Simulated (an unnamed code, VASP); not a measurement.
## Cl in VASP and in the unnamed code

File INCAR:

```
SYSTEM = Cl
PREC     = Accurate       ! precision mode
ENCUT    = 520            ! plane-wave cutoff, eV
EDIFF    = 1E-8           ! SCF threshold, eV
ISMEAR   = -1             ! smearing method
SIGMA    = 0.05           ! smearing width, eV
LREAL    = .FALSE.        ! projectors in reciprocal space
LASPH    = .TRUE.         ! aspherical terms in the spheres
NELM     = 80             ! most SCF steps
ALGO     = Normal         ! electronic algorithm
ISIF     = 2              ! what is computed and relaxed
LWAVE    = .FALSE.        ! write WAVECAR
LCHARG   = .FALSE.        ! write CHGCAR
GGA      = PE             ! functional
LEFG     = .TRUE.       
NBANDS   = 10             ! bands
```

Contents of KPOINTS:

```
regular mesh
0
G
  18 18 18
  0 0 0
```

File POSCAR:

```
Cl
1.0
    2.8604578128      0.0000000000      0.0000000000
    0.0000000000      2.8604578128      0.0000000000
    0.0000000000      0.0000000000      2.8604578128
Cl
1
Direct
    0.0000000000      0.0000000000      0.0000000000
```

Input for the unnamed code:

```yaml
crystal:
  lattice:
    - [2.8604578128, 0.0, 0.0]
    - [0.0, 2.8604578128, 0.0]
    - [0.0, 0.0, 2.8604578128]
  atoms:
    - { symbol: Cl, position: [0.0, 0.0, 0.0] }
kpoints:
  mp_grid: { grid: [18, 18, 18] }
  band_path:
    path:
      - [0.0, 0.0, 0.0]
      - [0.0, 0.5, 0.0]
      - [0.5, 0.5, 0.0]
      - [0.0, 0.0, 0.0]
      - [0.5, 0.5, 0.5]
      - [0.0, 0.5, 0.0]
      - [0.5, 0.5, 0.5]
      - [0.5, 0.5, 0.0]
    npoints: 8
scf:
  occupations: { method: fermi_dirac, width: 0.05 }
hamiltonian:
  xc: pbe
  pseudopotentials: { kind: all_electron, datasets: crystal }
output:
  forces: true
  stress: true
  eigenvalues: true
  efg: { contact_densities: true }
```

Alike in both runs: task electric field gradients; functional PBE; k mesh 18 × 18 × 18; occupations fermi-dirac, width 0.05 eV; no spin polarisation.

```csv
,VASP,unnamed code
version,VASP 6.6.1,unnamed code
potentials or method,"VASP PAW PBE potentials, release 64 (Cl), cutoff 520 eV","all-electron PAW with datasets made for the crystal, scalar-relativistic"
```

```csv
,VASP,unnamed code,unnamed code less VASP
pressure (GPa),-0.1,0.0,+0.11
```

The unnamed code ran all-electron here, and VASP with PAW potentials.
